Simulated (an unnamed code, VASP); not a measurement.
## MoSe in VASP and in the unnamed code

The input POSCAR:

```
MoSe
1.0
    3.2284874235      0.0000000000      0.0000000000
   -1.6142437117      2.7959521245      0.0000000000
    0.0000000000      0.0000000000      7.1137260779
Mo Se
2 2
Direct
    0.0000000000      0.0000000000      0.0000000000
    0.0000000000      0.0000000000      0.5000000000
    0.3333333333      0.6666666667      0.2500000000
    0.6666666667      0.3333333333      0.7500000000
```

The input INCAR.step1:

```
SYSTEM = MoSe
PREC = Accurate ; ENCUT = 520
ISMEAR = 0 ; SIGMA = 0.1
LREAL = .FALSE. ; LASPH = .TRUE.
NELM = 150 ; ISPIN = 2
MAGMOM = 3.5 3.5 0 0 ; LMAXMIX = 4
NBANDS = 32 ; GGA = PE
ALGO = Normal ; EDIFF = 1E-4
LWAVE = .TRUE. ; LCHARG = .FALSE.
```

INCAR.step2

```
SYSTEM = MoSe
PREC = Accurate ; ENCUT = 520
EDIFF = 1E-6 ; ISMEAR = 0
SIGMA = 0.1 ; LREAL = .FALSE.
LASPH = .TRUE. ; NELM = 150
ALGO = Normal ; ISIF = 2
LWAVE = .FALSE. ; LCHARG = .TRUE.
ISPIN = 2 ; MAGMOM = 3.5 3.5 0 0
LORBIT = 11 ; LMAXMIX = 4
METAGGA = R2SCAN ; LMIXTAU = .TRUE.
LELF = .TRUE. ; LVHAR = .TRUE.
NBANDS = 32 ; ISTART = 1
```

File KPOINTS:

```
regular mesh
0
G
  12 12 6
  0 0 0
```

Input for the unnamed code:

```yaml
crystal:
  lattice:
    - [3.2284874235, 0.0, 0.0]
    - [-1.6142437117, 2.7959521245, 0.0]
    - [0.0, 0.0, 7.1137260779]
  atoms:
    - { symbol: Mo, position: [0.0, 0.0, 0.0], spin: 3.5 }
    - { symbol: Mo, position: [0.0, 0.0, 0.5], spin: 3.5 }
    - { symbol: Se, position: [0.3333333333, 0.6666666667, 0.25] }
    - { symbol: Se, position: [0.6666666667, 0.3333333333, 0.75] }
basis:
  ecutwfc: 500
kpoints:
  mp_grid: { grid: [12, 12, 6] }
hamiltonian:
  xc: r2scan
scf:
  occupations: { method: gaussian, width: 0.1 }
  lower_state_search: "off"
output:
  forces: true
  stress: true
  eigenvalues: true
  populations: true
magnetization:
  spin_polarized: true
```

Alike in both runs: task single point; functional r2SCAN; k mesh 12 × 12 × 6; occupations gaussian, width 0.1 eV; collinear spin.

|  | VASP | unnamed code |
| --- | --- | --- |
| version | VASP 6.6.1 | unnamed code |
| potentials or method | VASP PAW PBE potentials, release 64 (Mo_sv, Se) | scalar-relativistic, plane waves, PAW |
| plane-wave cutoff (eV) | 520 | 500 |
| valence electrons in the cell | 40 | 60 |

```csv
,VASP,unnamed code,unnamed code less VASP
gap on the k mesh at the Fermi level (eV),none,none,-
pressure (GPa),5.7,5.3,-0.46
"traceless stress, the component that is largest in VASP (GPa)",-1.51,-1.63,-0.118
net moment per atom (μB),0.00,0.00,0.000
```

VASP's potentials were made for PBE, not for r2SCAN. A gap of «none» marks a metal or a gap that the smearing closes. VASP's potentials hold 40 valence electrons a cell and the unnamed code's 60, so a difference there can come from the potentials and not from the codes. The unnamed code's warnings: seeded moment not kept, stability check not made.

Run times:

|  | VASP | unnamed code |
| --- | --- | --- |
| wall time | not given | 198 s |
| run on | 1 core | 1 thread |
| processor | Intel Xeon 6975P-C (Granite Rapids) | AMD EPYC (Zen 3) |
| launch command | `mpirun -np 1 vasp_std > vasp.out` | `dft run input.yaml --threads 1 --pin off --max-ram 2560MiB --backend cpu --events-out ev --progress --plain --runs-dir out` |

Each time is that of a single run on a shared host, so it is rough. A time includes anything else that the run computed. The unnamed code was a development build. These times show the scale of the cost.
